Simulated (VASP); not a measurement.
# Ba (Pm-3m) in VASP: further runs, part 2 of 2

VASP 6.6.1.

### 3 Single point, PBE (54.44 Å³/atom)

This run uses another cell than the first one, of 54.44 Å³/atom.

The input, INCAR:

```
SYSTEM = Ba
ALGO = Normal
EDIFF = 1E-6
ENCUT = 500
GGA = PE
GGA_COMPAT = .FALSE.
ISIF = 2
ISMEAR = -1
LASPH = .TRUE.
LCHARG = .FALSE.
LREAL = .FALSE.
LWAVE = .FALSE.
NBANDS = 11
NELM = 120
PREC = Accurate
SIGMA = 0.08
```

The input, KPOINTS:

```
k-points
0
G
  9 9 9
  0 0 0
```

The input, POSCAR:

```
Ba
1.0
    3.7899262637      0.0000000000      0.0000000000
    0.0000000000      3.7899262637      0.0000000000
    0.0000000000      0.0000000000      3.7899262637
Ba
1
Direct
    0.0000000000      0.0000000000      0.0000000000
```

Potentials or basis: VASP PAW PBE potentials, release 64 (Ba_sv).

On the command line:

```sh
> cat potpaw_PBE.64/Ba_sv/POTCAR > POTCAR
> mpirun -np 1 vasp_std > vasp.out
```

OUTCAR:

```text
SYSTEM = Ba
   EDIFF = 1E-6
   ENCUT = 500
   GGA = PE
   ISIF = 2
   ISMEAR = -1
   LASPH = .TRUE.
   LREAL = .FALSE.
   NELM = 120
   PREC = Accurate

 ion  position               nearest neighbor table
   1  0.000  0.000  0.000-

  LATTYP: Found a simple cubic cell.
 ALAT       =     3.7899262637

  Lattice vectors:

 A1 = (   3.7899262637,   0.0000000000,   0.0000000000)
 A2 = (   0.0000000000,   3.7899262637,   0.0000000000)
 A3 = (   0.0000000000,   0.0000000000,   3.7899262637)

[... 507 lines left out ...]
      3     -12.2718      2.00000
      4     -11.6107      2.00000
      5       1.3890      1.99957
      6       2.9692      0.00002
      7       4.2588      0.00000
      8       4.6128      0.00000
      9       6.0222      0.00000
     10       6.8104      0.00000
     11       9.5607      0.00000

 [... further k-points ...]
[... 5 lines left out ...]
  --------------------------------------------------------------------------------------
  -------------------------------------------------------------------------------------
  Total        0.4691482      0.4691482      0.4691482      0.0000000      0.0000000     -0.0000000
  in kB       13.8079232     13.8079232     13.8079232      0.0000000      0.0000000     -0.0000000
  external PRESSURE =      13.8079232 kB  Pullay stress =       0.0000000 kB

 VOLUME and BASIS-vectors are now :
 -----------------------------------------------------------------------------
  energy-cutoff  :      500.00
  volume of cell :       54.44
      direct lattice vectors                 reciprocal lattice vectors
     3.789926264  0.000000000  0.000000000     0.263857376  0.000000000  0.000000000
     0.000000000  3.789926264  0.000000000     0.000000000  0.263857376  0.000000000
     0.000000000  0.000000000  3.789926264     0.000000000  0.000000000  0.263857376

 POSITION                                       TOTAL-FORCE (eV/Angst)
 -----------------------------------------------------------------------------------
      0.00000      0.00000      0.00000         0.000000      0.000000      0.000000
 -----------------------------------------------------------------------------------
    total drift:                                0.000000     -0.000000      0.000000

  FREE ENERGIE OF THE ION-ELECTRON SYSTEM (eV)
  ---------------------------------------------------
  free  energy   TOTEN  =        -1.5750364115 eV

  energy  without entropy=       -1.5555329971  energy(sigma->0) =       -1.56528470
```

OSZICAR:

```text
N       E                     dE             d eps       ncg     rms          rms(c)
DAV:   1     0.546753672602E+02    0.54675E+02   -0.43440E+03   770   0.744E+02
DAV:   2     0.808643883260E+00   -0.53867E+02   -0.52277E+02   947   0.138E+02
DAV:   3    -0.151736717017E+01   -0.23260E+01   -0.23096E+01   972   0.299E+01
DAV:   4    -0.158335988694E+01   -0.65993E-01   -0.65846E-01   998   0.450E+00
DAV:   5    -0.158504059930E+01   -0.16807E-02   -0.16806E-02  1017   0.583E-01    0.225E+00
DAV:   6    -0.157750329216E+01    0.75373E-02   -0.11827E-02  1001   0.826E-01    0.129E+00
DAV:   7    -0.157471317282E+01    0.27901E-02   -0.20007E-02   964   0.117E+00    0.743E-02
DAV:   8    -0.157504056166E+01   -0.32739E-03   -0.65204E-04   917   0.217E-01    0.307E-02
DAV:   9    -0.157504138940E+01   -0.82774E-06   -0.10637E-05  1009   0.240E-02    0.837E-03
DAV:  10    -0.157503662447E+01    0.47649E-05   -0.27888E-06   992   0.114E-02    0.111E-03
DAV:  11    -0.157503641147E+01    0.21299E-06   -0.41310E-08   493   0.143E-03
   1 F= -.15750364E+01 E0= -.15652847E+01  d E =-.195034E-01
```

Run time: 9.7 s. Hardware: 1 thread of AMD EPYC 7R13 (Zen 3), shared host; peak memory 0.13 GiB.

What came out:

* Free energy: -1.5750 eV
* Pressure: 1.4 GPa

Caveat: spin-orbit coupling is left out, which moves the levels of the heavy elements.

### 4 Single point, PBE (61.86 Å³/atom)

This run uses another cell than the first one, of 61.86 Å³/atom.

The input, INCAR:

```
SYSTEM = Ba
PREC = Accurate
ENCUT = 500
EDIFF = 1E-6
ISMEAR = -1
SIGMA = 0.08
LREAL = .FALSE.
LASPH = .TRUE.
NELM = 120
ALGO = Normal
ISIF = 2
LWAVE = .FALSE.
LCHARG = .FALSE.
GGA = PE
NBANDS = 11
GGA_COMPAT = .FALSE.
```

The input, KPOINTS:

```
regular mesh
0
G
  9 9 9
  0 0 0
```

The input, POSCAR:

```
Ba
1.0
    3.9549093763      0.0000000000      0.0000000000
    0.0000000000      3.9549093763      0.0000000000
    0.0000000000      0.0000000000      3.9549093763
Ba
1
Direct
    0.0000000000      0.0000000000      0.0000000000
```

Potentials or basis: VASP PAW PBE potentials, release 64 (Ba_sv).

On the command line:

```sh
> cat potpaw_PBE.64/Ba_sv/POTCAR > POTCAR
> mpirun -np 1 vasp_std > vasp.out
```

OUTCAR:

```text
SYSTEM = Ba
   PREC = Accurate
   ENCUT = 500
   EDIFF = 1E-6
   ISMEAR = -1
   LREAL = .FALSE.
   LASPH = .TRUE.
   NELM = 120
   ISIF = 2
   GGA = PE

 ion  position               nearest neighbor table
   1  0.000  0.000  0.000-

  LATTYP: Found a simple cubic cell.
 ALAT       =     3.9549093763

  Lattice vectors:

 A1 = (   3.9549093763,   0.0000000000,   0.0000000000)
 A2 = (   0.0000000000,   3.9549093763,   0.0000000000)
 A3 = (   0.0000000000,   0.0000000000,   3.9549093763)

Analysis of symmetry for initial positions (statically):
=====================================================================
 Subroutine PRICEL returns:
 Original cell was already a primitive cell.

 Routine SETGRP: Setting up the symmetry group for a
 simple cubic supercell.

 Subroutine GETGRP returns: Found 48 space group operations
 (whereof 48 operations were pure point group operations)
 out of a pool of 48 trial point group operations.

The static configuration has the point symmetry O_h .

Analysis of symmetry for dynamics (positions and initial velocities):
[... 160 lines left out ...]

 val. band max:        1.5611747725   @ k =   0.4444   0.4444   0.4444
 cond. band min:       1.6832773560   @ k =   0.0000   0.0000   0.0000
 fundamental gap:      0.1221025835
 Fermi energy:         1.6363253077

 k-point     1 :       0.0000    0.0000    0.0000
  band No.  band energies     occupation
      1     -27.5272      2.00000
      2     -12.3664      2.00000
      3     -12.3664      2.00000
      4     -12.3664      2.00000
      5      -0.9418      2.00000
      6       1.6833      0.71469
      7       1.6833      0.71469
      8       6.4768      0.00000
      9       6.4768      0.00000
     10       6.4768      0.00000
     11       9.2096      0.00000
[... 309 lines left out ...]
 k-point    24 :       0.4444    0.3333    0.1111
  band No.  band energies     occupation
      1     -27.4222      2.00000
      2     -12.9611      2.00000
      3     -12.8018      2.00000
      4     -12.3371      2.00000
      5       1.0819      1.99805
      6       2.3125      0.00043
      7       3.6022      0.00000
      8       3.8425      0.00000
      9       5.0811      0.00000
     10       5.7019      0.00000
     11       8.2545      0.00000

 [... further k-points ...]
[... 5 lines left out ...]
  --------------------------------------------------------------------------------------
  -------------------------------------------------------------------------------------
  Total        0.0417788      0.0417788      0.0417788     -0.0000000     -0.0000000      0.0000000
  in kB        1.0820733      1.0820733      1.0820733     -0.0000000     -0.0000000      0.0000000
  external PRESSURE =       1.0820733 kB  Pullay stress =       0.0000000 kB

 VOLUME and BASIS-vectors are now :
 -----------------------------------------------------------------------------
  energy-cutoff  :      500.00
  volume of cell :       61.86
      direct lattice vectors                 reciprocal lattice vectors
     3.954909376  0.000000000  0.000000000     0.252850294  0.000000000  0.000000000
     0.000000000  3.954909376  0.000000000     0.000000000  0.252850294  0.000000000
     0.000000000  0.000000000  3.954909376     0.000000000  0.000000000  0.252850294

 POSITION                                       TOTAL-FORCE (eV/Angst)
 -----------------------------------------------------------------------------------
      0.00000      0.00000      0.00000         0.000000      0.000000      0.000000
 -----------------------------------------------------------------------------------
    total drift:                               -0.000000     -0.000000     -0.000000

  FREE ENERGIE OF THE ION-ELECTRON SYSTEM (eV)
  ---------------------------------------------------
  free  energy   TOTEN  =        -1.6068263111 eV

  energy  without entropy=       -1.5879155912  energy(sigma->0) =       -1.59737095
```

stdout:

```text
POSCAR found type information on POSCAR Ba
 POSCAR found :  1 types and       1 ions
 scaLAPACK will be used
 LDA part: xc-table for (Slater+PW92), standard interpolation
 POSCAR, INCAR and KPOINTS ok, starting setup
 FFT: planning ... GRIDC
 FFT: planning ... GRID_SOFT
 FFT: planning ... GRID
 WAVECAR not read
 entering main loop
```

Wall time 11 s (1 thread of AMD EPYC 7R13 (Zen 3), shared host); peak memory 0.15 GiB.

What came out:

- Free energy: -1.6068 eV
- Pressure: 0.1 GPa

Caveat: spin-orbit coupling is left out, which moves the levels of the heavy elements.

### 5 The runs side by side

```csv
cell,pressure (GPa)
"a = 3.641 Å, 1 atom",3.1
"a = 3.790 Å, 1 atom",1.4
"a = 3.955 Å, 1 atom",0.1
```

Alike in all rows: task single point; level PBE; potentials or basis VASP PAW PBE potentials, release 64 (Ba_sv); no spin polarisation; k mesh 9 × 9 × 9; cutoff (eV) 500; smearing fermi-dirac 0.08 eV.

Caveats: spin-orbit coupling is left out, which moves the levels of the heavy elements; the cell stands under pressure (at least some runs).

Total energies depend on the potentials used, so only differences within one code and one set of settings carry meaning.
